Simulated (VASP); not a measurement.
# CdGa2O2 in VASP: a series of runs

CdGa2O2 is run at these levels: PBE; tasks: single point.

Everything below comes from runs of VASP 6.6.1. Logs are shortened: lines on timing, memory, paths and dates and some standing lists are left out, and cuts for length are marked.

**1. The cell of the first run**

The structure is orthorhombic, space group Immm (No. 71). The conventional cell has a = 4.613 Å, b = 4.626 Å, c = 7.987 Å, α = 90.00°, β = 90.00°, γ = 90.00°. Within 3.1 Å of Cd (site symmetry mmm) lie 4 O at 2.31 Å and 8 Ga at 3.05 Å. Within 2.6 Å of Ga (site symmetry mm2) lie 2 O at 1.99 to 2.00 Å. O (site symmetry mmm) has 2 Ga at 1.99 Å and 2 Cd at 2.31 Å within 2.6 Å. Within 2.6 Å of O (site symmetry mmm) lie 2 Ga at 2.00 Å and 2 Cd at 2.31 Å.

The cell was generated, and may not be a known phase.

**2. Single point, PBE**

INCAR

```
ALGO     = Normal         # electronic algorithm
EDIFF    = 1E-6           # SCF threshold, eV
ENCUT    = 600            # plane-wave cutoff, eV
GGA      = PE             # functional
GGA_COMPAT= False        
ISIF     = 2              # what is computed and relaxed
ISMEAR   = 0              # smearing method
LASPH    = True           # aspherical terms in the spheres
LCHARG   = False          # write CHGCAR
LREAL    = False          # projectors in reciprocal space
LWAVE    = False          # write WAVECAR
NBANDS   = 33             # bands
NELM     = 120            # most SCF steps
PREC     = Accurate       # precision mode
SIGMA    = 0.15           # smearing width, eV
```

KPOINTS

```
k-points
0
Gamma
  3 3 3
```

POSCAR

```
CdGa2O2
1.0
   -2.3127588941      2.3063222034      3.9934606041
    2.3127588941     -2.3063222034      3.9934606041
    2.3127588941      2.3063222034     -3.9934606041
Cd Ga O
1 2 2
Direct
    0.0000000000      0.5000000000      0.5000000000
    0.2497647731      0.2497647731      0.0000000000
    0.7502352269      0.7502352269      0.0000000000
    0.0000000000      0.0000000000      0.0000000000
    0.5000000000      0.5000000000      0.0000000000
```

Potentials or basis: VASP PAW PBE potentials, release 64 (Cd, Ga_d, O).

On the command line:

```sh
$ cat potpaw_PBE.64/Cd/POTCAR potpaw_PBE.64/Ga_d/POTCAR potpaw_PBE.64/O/POTCAR > POTCAR
$ mpirun -np 1 vasp_std > vasp.out
```

OUTCAR:

```text
EDIFF = 1E-6
   ENCUT = 600
   GGA = PE
   ISIF = 2
   ISMEAR = 0
   LASPH = True
   LREAL = False
   NELM = 120
   PREC = Accurate

 ion  position               nearest neighbor table
   1  0.000  0.500  0.500-   5 2.31   5 2.31   4 2.31   4 2.31   3 3.05   3 3.05   2 3.05   2 3.05
                             3 3.05   3 3.05   2 3.05   2 3.05
   2  0.250  0.250  0.000-   4 1.99   5 2.00   1 3.05   1 3.05   1 3.05   1 3.05
   3  0.750  0.750  0.000-   4 1.99   5 2.00   1 3.05   1 3.05   1 3.05   1 3.05
   4  0.000  0.000  0.000-   2 1.99   3 1.99   1 2.31   1 2.31
   5  0.500  0.500  0.000-   2 2.00   3 2.00   1 2.31   1 2.31

  LATTYP: Found a body centered orthorhombic cell.
 ALAT       =     4.6126444068
 B/A-ratio  =     1.0027908896
 C/A-ratio  =     1.7315276236

  Lattice vectors:

 A1 = (   2.3127588941,  -2.3063222034,  -3.9934606041)
 A2 = (  -2.3127588941,   2.3063222034,  -3.9934606041)
 A3 = (   2.3127588941,   2.3063222034,   3.9934606041)

Analysis of symmetry for initial positions (statically):
=====================================================================
 Subroutine PRICEL returns:
 Original cell was already a primitive cell.

 Routine SETGRP: Setting up the symmetry group for a
 body centered orthorhombic supercell.

 Subroutine GETGRP returns: Found  8 space group operations
 (whereof  8 operations were pure point group operations)
 out of a pool of  8 trial point group operations.

The static configuration has the point symmetry D_2h.

Analysis of symmetry for dynamics (positions and initial velocities):
=====================================================================
 Subroutine PRICEL returns:
 Original cell was already a primitive cell.

 Routine SETGRP: Setting up the symmetry group for a
 body centered orthorhombic supercell.

 Subroutine GETGRP returns: Found  8 space group operations
 (whereof  8 operations were pure point group operations)
 out of a pool of  8 trial point group operations.

The dynamic configuration has the point symmetry D_2h.

 Subroutine INISYM returns: Found  8 space group operations
 (whereof  8 operations are pure point group operations),
 and found     1 'primitive' translations

----------------------------------------------------------------------------------------

                                     Primitive cell

  volume of cell :      85.2040

  direct lattice vectors                    reciprocal lattice vectors
    -2.312758894  2.306322203  3.993460604     0.000000000  0.216795381  0.125204691
     2.312758894 -2.306322203  3.993460604     0.216192013  0.000000000  0.125204691
     2.312758894  2.306322203 -3.993460604     0.216192013  0.216795381  0.000000000

  length of vectors
     5.159040938  5.159040938  5.159040938     0.250352655  0.249830344  0.306168619

  position of ions in fractional coordinates (direct lattice)
     0.000000000  0.500000000  0.500000000
     0.249764773  0.249764773  0.000000000
     0.750235227  0.750235227  0.000000000
     0.000000000  0.000000000  0.000000000
     0.500000000  0.500000000  0.000000000

  ion indices of the primitive-cell ions
   primitive index   ion index
                 1           1
                 2           2
                 3           3
                 4           4
                 5           5

----------------------------------------------------------------------------------------

 KPOINTS: k-points

Automatic generation of k-mesh.
 Grid dimensions read from file:
 generate k-points for:    3    3    3

 Generating k-lattice:

  Cartesian coordinates                     Fractional coordinates (reciprocal lattice)
     0.000000000  0.072265127  0.041734897     0.333333333  0.000000000  0.000000000
     0.072064004  0.000000000  0.041734897    -0.000000000  0.333333333  0.000000000
     0.072064004  0.072265127  0.000000000    -0.000000000  0.000000000  0.333333333

  Length of vectors
     0.083450885  0.083276781  0.102056206

  Shift w.r.t. Gamma in fractional coordinates (k-lattice)
     0.000000000  0.000000000  0.000000000

 Subroutine IBZKPT returns following result:
 ===========================================

 Found      8 irreducible k-points:

 Following reciprocal coordinates:
            Coordinates               Weight
  0.000000  0.000000  0.000000      1.000000
  0.333333  0.000000  0.000000      4.000000
 -0.000000  0.333333  0.000000      4.000000
  0.333333  0.333333  0.000000      8.000000
 -0.333333  0.333333  0.000000      4.000000
 -0.333333  0.333333  0.333333      2.000000
  0.333333 -0.333333  0.333333      2.000000
 -0.333333 -0.333333  0.333333      2.000000
   k-points           NKPTS =      8   k-points in BZ     NKDIM =      8   number of bands    NBANDS=     33
   number of dos      NEDOS =    301   number of ions     NIONS =      5
   total plane-waves  NPLWV =  74088
   dimension x,y,z NGX =    42 NGY =   42 NGZ =   42
   dimension x,y,z NGXF=    84 NGYF=   84 NGZF=   84
   ions per type =               1   2   2
   NGX,Y,Z   is equivalent  to a cutoff of  13.53, 13.53, 13.53 a.u.
   NGXF,Y,Z  is equivalent  to a cutoff of  27.07, 27.07, 27.07 a.u.
 SYSTEM =  unknown system
   PREC   = accura    normal or accurate (medium, high low for compatibility)
   ISTART =      0    job   : 0-new  1-cont  2-samecut
   ICHARG =      2    charge: 1-file 2-atom 10-const
   ISPIN  =      1    spin polarized calculation?
   LNONCOLLINEAR =      F non collinear calculations
   LSORBIT =      F    spin-orbit coupling
   LASPH  =      T    aspherical Exc in radial PAW
   ENCUT  =  600.0 eV  44.10 Ry    6.64 a.u.  10.30 10.30 10.30*2*pi/ulx,y,z
   NELM   =    120;   NELMIN=  2; NELMDL= -5     # of ELM steps
   EDIFF  = 0.1E-05   stopping-criterion for ELM
   LREAL  =      F    real-space projection
   EDIFFG = 0.1E-04   stopping-criterion for IOM
   NSW    =      0    number of steps for IOM
   IBRION =     -1    ionic relax: 0-MD 1-quasi-New 2-CG
   NFREE  =      0    steps in history (QN), initial steepest desc. (CG)
   ISIF   =      2    stress and relaxation
   ISYM   =      2    0-nonsym 1-usesym 2-fastsym
   POTIM  = 0.5000    time-step for ionic-motion
   TEBEG  =    0.0;   TEEND  =   0.0 temperature during run
   PSTRESS=    0.0 pullay stress
   NELECT =      50.0000    total number of electrons
   NUPDOWN=      -1.0000    fix difference up-down
   EMIN   =  10.00;   EMAX   =-10.00  energy-range for DOS
   EFERMI =   0.00;   METHOD = LEGACY
   ISMEAR =     0;   SIGMA  =   0.15  broadening in eV -4-tet -1-fermi 0-gaus
   EFERMI_NEDOS =   21; number of points for ismear=-14 and -15
   IALGO  =     38    algorithm
   IMIX   =      4    mixing-type and parameters
     AMIX     =   0.40;   BMIX     =  1.00
     AMIX_MAG =   1.60;   BMIX_MAG =  1.00
  volume/ion in A,a.u.               =      17.04       115.00
  Fermi-wavevector in a.u.,A,eV,Ry     =   1.370603  2.590064 25.559249  1.878552
  Thomas-Fermi vector in A             =   2.496374
   LORBIT       =      0    0 simple, 1 ext, 2 COOP (PROOUT), +10 PAW based schemes
   GGA     = PE    functional components
   LHFCALC =     F    Hartree Fock is set to
   AEXX    =    0.0000 exact exchange contribution
   IVDW    =     0    specifies the selected vdW correction
   LEPSILON=     F    determine dielectric tensor
   LRPA    =     F    only Hartree local field effects (RPA)
 non-spin polarized calculation
 Gauss-broadening in eV      SIGMA  =   0.15
  energy-cutoff  :      600.00
  volume of cell :       85.20
 maximum number of plane-waves:      2849
 NGX is ok and might be reduce to    42

 number of electron      49.9999997 magnetization

 Free energy of the ion-electron system (eV)
  ---------------------------------------------------
  ext. energy  EPLUGINS =         0.00000000
  ---------------------------------------------------
  free energy    TOTEN  =       -19.07653879 eV

  energy without entropy =      -19.05265664  energy(sigma->0) =      -19.06459771

 E-fermi :   3.0644     XC(G=0): -10.1564

 val. band max:        2.5043757220   @ k =   0.3333   0.0000   0.0000
 cond. band min:       3.0982696742   @ k =   0.3333   0.3333   0.0000
 fundamental gap:      0.5938939522
 Fermi energy:         3.0644031945

 k-point     1 :       0.0000    0.0000    0.0000
  band No.  band energies     occupation
      1     -15.9782      2.00000
      2     -15.2244      2.00000
      3     -11.9246      2.00000
      4     -11.8862      2.00000
      5     -11.8792      2.00000
      6     -11.8002      2.00000
[... 25 lines left out ...]
     32      10.3722      0.00000
     33      10.9359      0.00000

 k-point     2 :       0.3333    0.0000    0.0000
  band No.  band energies     occupation
      1     -15.7644      2.00000
      2     -15.3747      2.00000
      3     -11.8846      2.00000
      4     -11.8634      2.00000
      5     -11.8195      2.00000
      6     -11.8008      2.00000
[... 25 lines left out ...]
     32      10.6966      0.00000
     33      11.3514      0.00000

 k-point     3 :      -0.0000    0.3333    0.0000
  band No.  band energies     occupation
      1     -15.7655      2.00000
      2     -15.3766      2.00000
      3     -11.8846      2.00000
      4     -11.8635      2.00000
      5     -11.8196      2.00000
      6     -11.8008      2.00000
[... 25 lines left out ...]
     32      10.6526      0.00000
     33      11.3392      0.00000

 k-point     4 :       0.3333    0.3333    0.0000
  band No.  band energies     occupation
      1     -15.5957      2.00000
      2     -15.4508      2.00000
      3     -11.8744      2.00000
      4     -11.8498      2.00000
      5     -11.8298      2.00000
      6     -11.8275      2.00000
[... 25 lines left out ...]
     32      11.2847      0.00000
     33      11.4847      0.00000

 k-point     5 :      -0.3333    0.3333    0.0000
  band No.  band energies     occupation
      1     -15.7752      2.00000
      2     -15.2406      2.00000
      3     -11.9028      2.00000
      4     -11.8712      2.00000
      5     -11.8496      2.00000
      6     -11.8260      2.00000
[... 25 lines left out ...]
     32      10.8868      0.00000
     33      11.1600      0.00000

 k-point     6 :      -0.3333    0.3333    0.3333
  band No.  band energies     occupation
      1     -15.7100      2.00000
      2     -15.4075      2.00000
      3     -11.9117      2.00000
      4     -11.8833      2.00000
      5     -11.8651      2.00000
      6     -11.8192      2.00000
[... 25 lines left out ...]
     32      11.0042      0.00000
     33      12.3363      0.00000

 k-point     7 :       0.3333   -0.3333    0.3333
  band No.  band energies     occupation
      1     -15.7089      2.00000
      2     -15.4055      2.00000
      3     -11.9117      2.00000
      4     -11.8833      2.00000
      5     -11.8650      2.00000
      6     -11.8192      2.00000
[... 25 lines left out ...]
     32      11.0025      0.00000
     33      12.3556      0.00000

 k-point     8 :      -0.3333   -0.3333    0.3333
  band No.  band energies     occupation
      1     -15.6619      2.00000
      2     -15.5725      2.00000
      3     -11.9226      2.00000
      4     -11.8909      2.00000
      5     -11.7996      2.00000
      6     -11.7700      2.00000
[... 25 lines left out ...]
     32       9.7572      0.00000
     33      12.2657      0.00000

------------------------ aborting loop because EDIFF is reached ----------------------------------------

  FORCE on cell =-STRESS in cart. coord.  units (eV):
  Direction    XX          YY          ZZ          XY          YZ          ZX
  --------------------------------------------------------------------------------------
  -------------------------------------------------------------------------------------
  Total        0.1608627      0.2231129      0.3416395      0.0000000      0.0000000      0.0000000
  in kB        3.0248660      4.1954204      6.4241990      0.0000000      0.0000000      0.0000000
  external PRESSURE =       4.5481618 kB  Pullay stress =       0.0000000 kB

 VOLUME and BASIS-vectors are now :
 -----------------------------------------------------------------------------
  energy-cutoff  :      600.00
  volume of cell :       85.20
      direct lattice vectors                 reciprocal lattice vectors
    -2.312758894  2.306322203  3.993460604     0.000000000  0.216795381  0.125204691
     2.312758894 -2.306322203  3.993460604     0.216192013  0.000000000  0.125204691
     2.312758894  2.306322203 -3.993460604     0.216192013  0.216795381  0.000000000

 POSITION                                       TOTAL-FORCE (eV/Angst)
 -----------------------------------------------------------------------------------
      2.31276      0.00000      0.00000        -0.000000      0.000000     -0.000000
      0.00000      0.00000      1.99485        -0.000000      0.000000      0.002379
      0.00000      0.00000      5.99207         0.000000     -0.000000     -0.002379
      0.00000      0.00000      0.00000        -0.000000      0.000000     -0.000000
      0.00000      0.00000      3.99346        -0.000000      0.000000      0.000000
 -----------------------------------------------------------------------------------
    total drift:                                0.000000      0.000000     -0.000000

  FREE ENERGIE OF THE ION-ELECTRON SYSTEM (eV)
  ---------------------------------------------------
  free  energy   TOTEN  =       -19.0765387857 eV

  energy  without entropy=      -19.0526566392  energy(sigma->0) =      -19.06459771
```

Wall time 38 s (1 thread of Intel Xeon 8481C, shared host); peak memory 0.26 GiB.

Results:

```
Free energy            : -19.0765 eV
Pressure               : 0.5 GPa
Band gap on the k mesh : zero (bands 25 and 26 overlap by 0.63 eV)
```

Forces in eV/Å, atoms in the order of the input:
```
Cd   0.000  0.000  0.000
Ga   0.000  0.000  0.002
Ga   0.000  0.000 -0.002
O    0.000  0.000  0.000
O    0.000  0.000  0.000
```

Stress tensor (GPa, compression positive):
```
0.30 0.00 0.00
0.00 0.42 0.00
0.00 0.00 0.64
```

Levels at points of the mesh, in eV from the Fermi level:
| k point | band 21 | band 22 | band 23 | band 24 | band 25 | band 26 | band 27 | band 28 | band 29 | band 30 |
| --- | --- | --- | --- | --- | --- | --- | --- | --- | --- | --- |
| (0.00, 0.00, 0.00) | -4.46 | -4.45 | -2.71 | -2.71 | 0.67 | 0.70 | 2.17 | 3.12 | 3.47 | 6.65 |

Caveat: the k points lie up to 0.52 Å⁻¹ apart, too coarse for converged energies and pressures of a metal.

[end of part 1 of 2]

The gap in the log of VASP goes by the Fermi energy; the results here count the filled bands.